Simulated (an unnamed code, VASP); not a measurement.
**One calculation of In2SbAs, two programs**

```xyz
4
Lattice="4.2027 0.0000 0.0000 0.0000 4.2027 0.0000 0.0000 0.0000 5.9436" Properties=species:S:1:pos:R:3 pbc="T T T"
In    2.1014    0.0000    4.4577
In    0.0000    2.1014    1.4859
Sb    2.1014    2.1014    2.9718
As    0.0000    0.0000    0.0000
```

Alike in both runs: task single point; functional PBE; k mesh 4 × 4 × 4; occupations gaussian, width 0.1 eV; no spin polarisation.

|  | VASP | unnamed code |
| --- | --- | --- |
| version | VASP 6.6.1 | unnamed code |
| potentials or method | VASP PAW PBE potentials, release 64 (In_d, Sb, As), cutoff 520 eV | scalar-relativistic, plane waves, PAW |
| valence electrons in the cell | 36 | 56 |

```tsv
	VASP	unnamed code	unnamed code less VASP
gap on the k mesh at the Fermi level (eV)	0.44	0.44	-0.001
least direct gap on the mesh (eV)	0.44	0.44	-0.001
pressure (GPa)	17.3	17.3	-0.03
traceless stress, the component that is largest in VASP (GPa)	-0.75	-0.75	+0.006
rms of the force components (eV/Å)	0.699	0.706	+0.0064
```

Atom by atom the forces differ by 0.006 eV/Å (rms over components). VASP's potentials hold 36 valence electrons a cell and the unnamed code's 56, so a difference there can come from the potentials and not from the codes.

Neither program's run includes spin-orbit coupling.

Time and hardware:

- unnamed code: 3.5 s of wall time on 1 thread of an Intel Xeon 6975P-C (Granite Rapids), started by `dft run input.yaml --threads 1 --pin off --max-ram 2560MiB --backend cpu --events-out ev --progress --plain --runs-dir out`.

Each run was timed once on a shared host, so it is rough. A time includes anything else that the run computed. The unnamed code was a development build.
